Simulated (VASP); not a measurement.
A run of VASP 6.6.1 is set up as follows.

File INCAR:

```
SYSTEM = AlZn17O18
PREC = Accurate ; ENCUT = 520
EDIFF = 1E-6 ; ISMEAR = 0
SIGMA = 0.02 ; LREAL = Auto
LASPH = .TRUE. ; NELM = 100
ALGO = Normal ; ISIF = 2
LWAVE = .FALSE. ; LCHARG = .FALSE.
GGA = PE ; IBRION = 2
NSW = 60 ; EDIFFG = -0.03
NELECT = 314.0 ; LUSENCCL = .FALSE.
```

Contents of KPOINTS:

```
Automatic mesh
0
Gamma
  2 2 2
  0.5 0.5 0.5
```

File POSCAR:

```
AlZn17O18
1.0
   -0.0000000001     -5.6800656690     -5.2931776513
   -4.9190811645      2.8400328345     -5.2931776513
    4.9190811645      2.8400328344     -5.2931776513
Al Zn O
1 17 18
Direct
    0.3885669763      0.0552336429      0.0552336429
    0.0537734092      0.3884805331      0.0557680990
    0.3891014324      0.7204400758      0.3884805331
    0.3891014324      0.3884805331      0.7204400758
    0.0537734092      0.0557680990      0.3884805331
    0.7218138665      0.7204400758      0.0557680990
    0.7227029618      0.3893696285      0.3893696285
    0.0539912656      0.7206579322      0.7206579322
    0.7218138665      0.0557680990      0.7204400758
    0.4451884077      0.4432926506      0.1118550743
    0.1113567360      0.7780234026      0.1123271536
    0.4451884077      0.1118550743      0.4432926506
    0.4456604869      0.7780234026      0.7780234026
    0.1105982426      0.4441464126      0.4441464126
    0.7766259839      0.1118550743      0.1118550743
    0.7774797459      0.7772649093      0.4441464126
    0.1113567360      0.1123271536      0.7780234026
    0.7774797459      0.4441464126      0.7772649093
    0.2743048740      0.9409715407      0.9409715407
    0.9285767727      0.2608275006      0.9296591638
    0.2629924971      0.5952434394      0.2608275006
    0.2629924971      0.2608275006      0.5952434394
    0.9285767727      0.9296591638      0.2608275006
    0.5941608339      0.5952434394      0.9296591638
    0.5957216579      0.2623883246      0.2623883246
    0.9285540925      0.5952207592      0.5952207592
    0.5941608339      0.9296591638      0.5952434394
    0.3240936852      0.2936597934      0.9907603519
    0.9861602252      0.6528268918      0.9847869936
    0.3240936852      0.9907603519      0.2936597934
    0.3181203269      0.6528268918      0.6528268918
    0.9856100468      0.3173140340      0.3173140340
    0.6269931267      0.9907603519      0.9907603519
    0.6506473673      0.6522767135      0.3173140340
    0.9861602252      0.9847869936      0.6528268918
    0.6506473673      0.3173140340      0.6522767135
```

Potentials or basis: VASP PAW PBE potentials, release 64 (Al, Zn, O).

Run with:

```sh
$ cat potpaw_PBE.64/Al/POTCAR potpaw_PBE.64/Zn/POTCAR potpaw_PBE.64/O/POTCAR > POTCAR
$ mpirun -np 1 vasp_std > vasp.out
```

(1) Predict the energy gained by relaxing.

Answers

(1) 0.0 meV/atom.

Caveat: the cell carries a net charge on a neutralising background, which shifts energy and pressure.

Time and hardware: the PBE relaxation behind this (36 atoms in its input) took 2.4 min of wall time on one NVIDIA H100 GPU, with one MPI rank of AMD EPYC 7R13 (Zen 3). The host and GPU were shared with other jobs, which can slow a run.
